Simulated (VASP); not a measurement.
A run of VASP 6.6.1 is set up as follows.

Contents of INCAR:

```
ALGO = Normal
DIPOL = 0.5 0.5 0.307
EDIFF = 1E-6
ENCUT = 520
GGA = CA
IDIPOL = 3
ISIF = 2
ISMEAR = 0
LASPH = T
LCHARG = F
LDIPOL = T
LREAL = F
LWAVE = F
NBANDS = 38
NELM = 80
PREC = Accurate
SIGMA = 0.1
```

File KPOINTS:

```
k-points
0
Gamma
  6 3 1
```

POSCAR

```
HC6
1.0
    4.8889075235      0.0000000000      0.0000000000
   -1.2222268809      8.7842777898      0.0000000000
    0.0000000000      0.0000000000     22.7472999250
C H
12 2
Direct
    0.0193593843      0.0774375370      0.1758450459
    0.5193593842      0.0774375370      0.1758450459
    0.2741992303      0.0967969212      0.2059521363
    0.7741992303      0.0967969212      0.2059521363
    0.2838789224      0.1355156897      0.2661663168
    0.7838789224      0.1355156897      0.2661663168
    0.0386178296      0.1544718076      0.2954947895
    0.5386178296      0.1544718076      0.2954947895
    0.0488209147      0.1952857701      0.3583563417
    0.5488209147      0.1952857701      0.3583563417
    0.3031079910      0.2124325380      0.3845423393
    0.8031079910      0.2124325380      0.3845423393
    0.0488209147      0.1287047909      0.4605953216
    0.0488209147      0.2618667493      0.4605953216
```

Potentials or basis: VASP PAW LDA potentials, release 64 (C, H).

The run is started by

```sh
$ cat potpaw_LDA.64/C/POTCAR potpaw_LDA.64/H/POTCAR > POTCAR
$ mpirun -np 1 vasp_std > vasp.out
```

(1) Estimate the band gap on the k mesh.

(2) What does it give for the largest force?

Results:

(1) 0.05 eV.

(2) 3.758 eV/Å.

Cost: the LDA single point behind this (14 atoms in its input) took 7.3 min on one MPI rank of AMD EPYC 9R45 (Zen 5). The host was shared with other jobs, which can slow a run.
